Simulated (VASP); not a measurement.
# TiH (I4mm) in VASP: a series of runs

Runs on TiH. Level: LDA. Tasks: single point.

Everything below comes from runs of VASP 6.6.1. Logs are shortened: lines on timing, memory, paths and dates and some standing lists are left out, and cuts for length are marked.

## 1. The cell of the first run

The structure is tetragonal, space group I4mm (No. 107). The conventional cell has a = 2.901 Å, b = 2.901 Å, c = 4.390 Å, α = 90.00°, β = 90.00°, γ = 90.00°. Ti (site symmetry 4mm) has 6 H at 2.03 to 2.36 Å within 2.7 Å. H (site symmetry 4mm) has 6 Ti at 2.03 to 2.36 Å within 2.7 Å.

## 2. Single point, LDA (atoms displaced along a vibrational mode, the cell strained)

File INCAR:

```
SYSTEM = TiH
PREC = Accurate ; ENCUT = 520
EDIFF = 1E-6 ; ISMEAR = 0
SIGMA = 0.15 ; LREAL = .FALSE.
LASPH = .TRUE. ; NELM = 80
ALGO = Normal ; ISIF = 2
LWAVE = .FALSE. ; LCHARG = .TRUE.
GGA = CA ; LELF = .TRUE.
LVHAR = .TRUE. ; NBANDS = 14
```

File KPOINTS:

```
Automatic mesh
0
G
  18 18 18
  0 0 0
```

File POSCAR:

```
TiH
1.0
    0.0000000000      2.0516219871      2.0516219871
    2.1952355262      0.0000000000      2.0516219871
    2.1952355262      2.0516219871      0.0000000000
Ti H
1 1
Direct
   -0.0007636598      0.0007636598      0.0007636598
    0.5362639904      0.4637360096      0.4637360096
```

Potentials or basis: VASP PAW LDA potentials, release 64 (Ti_sv, H).

Launch:

```bash
cat potpaw_LDA.64/Ti_sv/POTCAR potpaw_LDA.64/H/POTCAR > POTCAR
mpirun -np 1 vasp_std > vasp.out
```

OUTCAR:

```text
SYSTEM = TiH
   PREC = Accurate
   ENCUT = 520
   EDIFF = 1E-6
   ISMEAR = 0
   LREAL = .FALSE.
   LASPH = .TRUE.
   NELM = 80
   ISIF = 2
   GGA = CA

 ion  position               nearest neighbor table
   1  0.999  0.001  0.001-
   2  0.536  0.464  0.464-

  LATTYP: Found a body centered tetragonal cell.
 ALAT       =     2.9014316390
 C/A-ratio  =     1.5132085117

  Lattice vectors:

 A1 = (   2.1952355262,   0.0000000000,   2.0516219871)
 A2 = (   2.1952355262,   0.0000000000,  -2.0516219871)
 A3 = (  -2.1952355262,   2.0516219871,   0.0000000000)

Analysis of symmetry for initial positions (statically):
=====================================================================
 Subroutine PRICEL returns:
 Original cell was already a primitive cell.

 Routine SETGRP: Setting up the symmetry group for a
 body centered tetragonal supercell.

 Subroutine GETGRP returns: Found  8 space group operations
 (whereof  8 operations were pure point group operations)
 out of a pool of 16 trial point group operations.

The static configuration has the point symmetry C_4v.

Analysis of symmetry for dynamics (positions and initial velocities):
=====================================================================
 Subroutine PRICEL returns:
 Original cell was already a primitive cell.

 Routine SETGRP: Setting up the symmetry group for a
 body centered tetragonal supercell.

 Subroutine GETGRP returns: Found  8 space group operations
 (whereof  8 operations were pure point group operations)
 out of a pool of 16 trial point group operations.

The dynamic configuration has the point symmetry C_4v.

 Subroutine INISYM returns: Found  8 space group operations
 (whereof  8 operations are pure point group operations),
 and found     1 'primitive' translations

----------------------------------------------------------------------------------------

                                     Primitive cell

  volume of cell :      18.4802

  direct lattice vectors                    reciprocal lattice vectors
     0.000000000  2.051621987  2.051621987    -0.227765993  0.243709613  0.243709613
     2.195235526  0.000000000  2.051621987     0.227765993 -0.243709613  0.243709613
     2.195235526  2.051621987  0.000000000     0.227765993  0.243709613 -0.243709613

  length of vectors
     2.901431639  3.004698287  3.004698287     0.413117536  0.413117536  0.413117536

  position of ions in fractional coordinates (direct lattice)
     0.999236340  0.000763660  0.000763660
[... 88 lines left out ...]
   PSTRESS=    0.0 pullay stress
   NELECT =      13.0000    total number of electrons
   NUPDOWN=      -1.0000    fix difference up-down
   EMIN   =  10.00;   EMAX   =-10.00  energy-range for DOS
   EFERMI =   0.00;   METHOD = LEGACY
   ISMEAR =     0;   SIGMA  =   0.15  broadening in eV -4-tet -1-fermi 0-gaus
   EFERMI_NEDOS =   21; number of points for ismear=-14 and -15
   IALGO  =     38    algorithm
   IMIX   =      4    mixing-type and parameters
     AMIX     =   0.40;   BMIX     =  1.00
     AMIX_MAG =   1.60;   BMIX_MAG =  1.00
  volume/ion in A,a.u.               =       9.24        62.36
  Fermi-wavevector in a.u.,A,eV,Ry     =   1.455975  2.751394 28.842502  2.119864
  Thomas-Fermi vector in A             =   2.572947
   LORBIT       =      0    0 simple, 1 ext, 2 COOP (PROOUT), +10 PAW based schemes
   GGA     = CA    functional components
   LHFCALC =     F    Hartree Fock is set to
   AEXX    =    0.0000 exact exchange contribution
   IVDW    =     0    specifies the selected vdW correction
   LEPSILON=     F    determine dielectric tensor
   LRPA    =     F    only Hartree local field effects (RPA)
 non-spin polarized calculation
 Gauss-broadening in eV      SIGMA  =   0.15
  energy-cutoff  :      520.00
  volume of cell :       18.48
 maximum number of plane-waves:       518
 NGX is ok and might be reduce to    24

 number of electron      12.9999999 magnetization

 Free energy of the ion-electron system (eV)
  ---------------------------------------------------
  ext. energy  EPLUGINS =         0.00000000
  ---------------------------------------------------
  free energy    TOTEN  =       -12.86072875 eV

  energy without entropy =      -12.83803411  energy(sigma->0) =      -12.84938143

 E-fermi :   8.4004     XC(G=0): -12.1326

 val. band max:        8.4000208333   @ k =  -0.4444   0.0556   0.0556
 cond. band min:       8.4006774104   @ k =   0.5000   0.1111   0.0556
 fundamental gap:      0.0006565771
 Fermi energy:         8.4004432179

 k-point     1 :       0.0000    0.0000    0.0000
  band No.  band energies     occupation
      1     -47.6326      2.00000
      2     -23.9615      2.00000
      3     -23.9615      2.00000
      4     -23.9405      2.00000
      5      -0.9057      2.00000
      6       8.7095      0.00357
      7       9.2668      0.00000
      8       9.2668      0.00000
      9      10.1256      0.00000
     10      10.7497      0.00000
     11      18.8397      0.00000
     12      23.0599      0.00000
     13      24.3194      0.00000
     14      25.0270      0.00000
[... 377 lines left out ...]
      1     -47.5804      2.00000
      2     -24.2501      2.00000
      3     -24.0106      2.00000
      4     -23.9843      2.00000
      5       0.6221      2.00000
      6       7.9114      2.00000
      7       8.9021      0.00000
      8       9.4109      0.00000
      9      10.2409      0.00000
     10      10.8208      0.00000
     11      16.0361      0.00000
     12      21.9153      0.00000
     13      25.0562      0.00000
     14      26.2143      0.00000

 [... further k-points ...]

------------------------ aborting loop because EDIFF is reached ----------------------------------------

  FORCE on cell =-STRESS in cart. coord.  units (eV):
  Direction    XX          YY          ZZ          XY          YZ          ZX
  --------------------------------------------------------------------------------------
  -------------------------------------------------------------------------------------
  Total       -0.6631351     -1.1984518     -1.1984518      0.0000000      0.0000000      0.0000000
  in kB      -57.4919175   -103.9023422   -103.9023422      0.0000000      0.0000000      0.0000000
  external PRESSURE =     -88.4322006 kB  Pullay stress =       0.0000000 kB

 VOLUME and BASIS-vectors are now :
 -----------------------------------------------------------------------------
  energy-cutoff  :      520.00
  volume of cell :       18.48
      direct lattice vectors                 reciprocal lattice vectors
     0.000000000  2.051621987  2.051621987    -0.227765993  0.243709613  0.243709613
     2.195235526  0.000000000  2.051621987     0.227765993 -0.243709613  0.243709613
     2.195235526  2.051621987  0.000000000     0.227765993  0.243709613 -0.243709613

 POSITION                                       TOTAL-FORCE (eV/Angst)
 -----------------------------------------------------------------------------------
      0.00335      2.05162      2.05162        -0.151177      0.000000      0.000000
      2.03602      2.05162      2.05162         0.151177      0.000000      0.000000
 -----------------------------------------------------------------------------------
    total drift:                                0.000031     -0.000000     -0.000000

  FREE ENERGIE OF THE ION-ELECTRON SYSTEM (eV)
  ---------------------------------------------------
  free  energy   TOTEN  =       -12.8607287541 eV

  energy  without entropy=      -12.8380341125  energy(sigma->0) =      -12.84938143
```

stdout:

```text
POSCAR found type information on POSCAR TiH
 POSCAR found :  2 types and       2 ions
 scaLAPACK will be used
 LDA part: xc-table for (Slater(with rela. corr.)+CA(PZ))
 , standard interpolation
 POSCAR, INCAR and KPOINTS ok, starting setup
 FFT: planning ... GRIDC
 FFT: planning ... GRID_SOFT
 FFT: planning ... GRID
 WAVECAR not read
 entering main loop
```

Run time: 34 s. Hardware: 1 thread of Intel Xeon 6975P-C (Granite Rapids), shared host; peak memory 0.23 GiB.

What came out:

* Free energy: -12.8607 eV
* Pressure: -8.8 GPa
* Largest force: 0.151 eV/Å
* Band gap on the k mesh: zero (an odd number of electrons rules out a gap without spin polarisation)

Forces in eV/Å, atoms in the order of the input:
```
Ti  -0.151  0.000  0.000
H    0.151  0.000  0.000
```

Caveat: the cell differs from its parent crystal (atoms displaced along a vibrational mode, the cell strained); the cell stands under tension; an odd number of electrons without spin polarisation forces a metal; a magnetic or distorted state may lie lower.

## 3. Single point, LDA (atoms displaced along a vibrational mode, the cell strained)

File INCAR:

```
PREC     = Accurate       # precision mode
ENCUT    = 520            # plane-wave cutoff, eV
EDIFF    = 1E-7           # SCF threshold, eV
ISMEAR   = 0              # smearing method
SIGMA    = 0.15           # smearing width, eV
LREAL    = False          # projectors in reciprocal space
LASPH    = True           # aspherical terms in the spheres
NELM     = 100            # most SCF steps
ALGO     = Normal         # electronic algorithm
ISIF     = 2              # what is computed and relaxed
LWAVE    = False          # write WAVECAR
LCHARG   = False          # write CHGCAR
GGA      = CA             # functional
NBANDS   = 14             # bands
```

File KPOINTS:

```
Automatic mesh
0
Gamma
  18 18 18
```

File POSCAR:

```
TiH
1.0
    0.0000000000      2.0516219871      2.0516219871
    2.0994247794      0.0000000000      2.0516219871
    2.0994247794      2.0516219871      0.0000000000
Ti H
1 1
Direct
   -0.0009545747      0.0009545747      0.0009545747
    0.5453299880      0.4546700120      0.4546700120
```

Potentials or basis: VASP PAW LDA potentials, release 64 (Ti_sv, H).

Launch:

```bash
cat potpaw_LDA.64/Ti_sv/POTCAR potpaw_LDA.64/H/POTCAR > POTCAR
mpirun -np 1 vasp_std > vasp.out
```

OUTCAR:

```text
PREC = Accurate
   ENCUT = 520
   EDIFF = 1E-7
   ISMEAR = 0
   LREAL = False
   LASPH = True
   NELM = 100
   ISIF = 2
   GGA = CA

 ion  position               nearest neighbor table
   1  0.999  0.001  0.001-
   2  0.545  0.455  0.455-

  LATTYP: Found a body centered tetragonal cell.
 ALAT       =     2.9014316390
 C/A-ratio  =     1.4471647384

  Lattice vectors:

 A1 = (   2.0994247794,   0.0000000000,   2.0516219871)
 A2 = (   2.0994247794,   0.0000000000,  -2.0516219871)
 A3 = (  -2.0994247794,   2.0516219871,   0.0000000000)

Analysis of symmetry for initial positions (statically):
=====================================================================
 Subroutine PRICEL returns:
 Original cell was already a primitive cell.

 Routine SETGRP: Setting up the symmetry group for a
 body centered tetragonal supercell.

 Subroutine GETGRP returns: Found  8 space group operations
 (whereof  8 operations were pure point group operations)
 out of a pool of 16 trial point group operations.

The static configuration has the point symmetry C_4v.
[... 173 lines left out ...]
      3     -23.3589      2.00000
      4     -23.3468      2.00000
      5      -0.6125      2.00000
      6       9.4451      0.00000
      7       9.6246      0.00000
      8       9.6246      0.00000
      9      10.9510      0.00000
     10      11.1820      0.00000
     11      19.6219      0.00000
     12      23.7147      0.00000
     13      25.6969      0.00000
     14      25.6969      0.00000
[... 377 lines left out ...]
      1     -47.0160      2.00000
      2     -23.7014      2.00000
      3     -23.4196      2.00000
      4     -23.3880      2.00000
      5       0.9874      2.00000
      6       8.3557      2.00000
      7       9.5516      0.00000
      8       9.7764      0.00000
      9      10.8352      0.00000
     10      11.4057      0.00000
     11      16.7774      0.00000
     12      22.8589      0.00000
     13      26.0807      0.00000
     14      27.2924      0.00000

 [... further k-points ...]

------------------------ aborting loop because EDIFF is reached ----------------------------------------

  FORCE on cell =-STRESS in cart. coord.  units (eV):
  Direction    XX          YY          ZZ          XY          YZ          ZX
  --------------------------------------------------------------------------------------
  -------------------------------------------------------------------------------------
  Total        0.4305266     -0.5638505     -0.5638505      0.0000000      0.0000000     -0.0000000
  in kB       39.0288371    -51.1151358    -51.1151358      0.0000000      0.0000000     -0.0000000
  external PRESSURE =     -21.0671448 kB  Pullay stress =       0.0000000 kB

 VOLUME and BASIS-vectors are now :
 -----------------------------------------------------------------------------
  energy-cutoff  :      520.00
  volume of cell :       17.67
      direct lattice vectors                 reciprocal lattice vectors
     0.000000000  2.051621987  2.051621987    -0.238160474  0.243709613  0.243709613
     2.099424779  0.000000000  2.051621987     0.238160474 -0.243709613  0.243709613
     2.099424779  2.051621987  0.000000000     0.238160474  0.243709613 -0.243709613

 POSITION                                       TOTAL-FORCE (eV/Angst)
 -----------------------------------------------------------------------------------
      0.00401      2.05162      2.05162        -0.545867      0.000000      0.000000
      1.90909      2.05162      2.05162         0.545867      0.000000      0.000000
 -----------------------------------------------------------------------------------
    total drift:                                0.000106     -0.000000     -0.000000

  FREE ENERGIE OF THE ION-ELECTRON SYSTEM (eV)
  ---------------------------------------------------
  free  energy   TOTEN  =       -12.8531254970 eV

  energy  without entropy=      -12.8314937779  energy(sigma->0) =      -12.84230964
```

OSZICAR:

```text
N       E                     dE             d eps       ncg     rms          rms(c)
DAV:   1     0.927619548174E+02    0.92762E+02   -0.64025E+03 13464   0.106E+03
DAV:   2    -0.992395019053E+01   -0.10269E+03   -0.98813E+02 14118   0.293E+02
DAV:   3    -0.143115435774E+02   -0.43876E+01   -0.43334E+01 17318   0.610E+01
DAV:   4    -0.144081888997E+02   -0.96645E-01   -0.96518E-01 15276   0.818E+00
DAV:   5    -0.144103004295E+02   -0.21115E-02   -0.21115E-02 15774   0.110E+00    0.111E+01
DAV:   6    -0.128950996657E+02    0.15152E+01   -0.19127E+00 15222   0.232E+01    0.255E+00
DAV:   7    -0.128538582683E+02    0.41241E-01   -0.15725E-01 15998   0.323E+00    0.134E+00
DAV:   8    -0.128524660470E+02    0.13922E-02   -0.39864E-02 14214   0.244E+00    0.348E-01
DAV:   9    -0.128531046561E+02   -0.63861E-03   -0.34727E-03 16700   0.620E-01    0.121E-01
DAV:  10    -0.128531295704E+02   -0.24914E-04   -0.22526E-04 14166   0.199E-01    0.558E-02
DAV:  11    -0.128531264377E+02    0.31327E-05   -0.55308E-05 14316   0.773E-02    0.109E-02
DAV:  12    -0.128531254801E+02    0.95763E-06   -0.24546E-06 16632   0.204E-02    0.440E-03
DAV:  13    -0.128531254970E+02   -0.16881E-07   -0.24367E-07 14238   0.604E-03
   1 F= -.12853125E+02 E0= -.12842310E+02  d E =-.216317E-01
```

stdout:

```text
POSCAR found type information on POSCAR TiH
 POSCAR found :  2 types and       2 ions
 scaLAPACK will be used
 LDA part: xc-table for (Slater(with rela. corr.)+CA(PZ))
 , standard interpolation
 POSCAR, INCAR and KPOINTS ok, starting setup
 FFT: planning ... GRIDC
 FFT: planning ... GRID_SOFT
 FFT: planning ... GRID
 WAVECAR not read
 entering main loop
```

Run time: 2.2 min. Hardware: 1 thread of Intel Xeon 8259CL, shared host; peak memory 0.23 GiB.

What came out:

| Property | Result |
| --- | --- |
| Free energy | -12.8531 eV |
| Pressure | -2.1 GPa |
| Largest force | 0.546 eV/Å |
| Band gap on the k mesh | zero (an odd number of electrons rules out a gap without spin polarisation) |

Forces on the atoms (eV/Å):
```
Ti  -0.546  0.000  0.000
H    0.546  0.000  0.000
```

Stress tensor (GPa, compression positive):
```
 3.90  0.00  0.00
 0.00 -5.11  0.00
 0.00  0.00 -5.11
```

Caveat: the cell differs from its parent crystal (atoms displaced along a vibrational mode, the cell strained); the stress differs along the axes, from -5 to 4 GPa; an odd number of electrons without spin polarisation forces a metal; a magnetic or distorted state may lie lower.

[end of part 1 of 2]
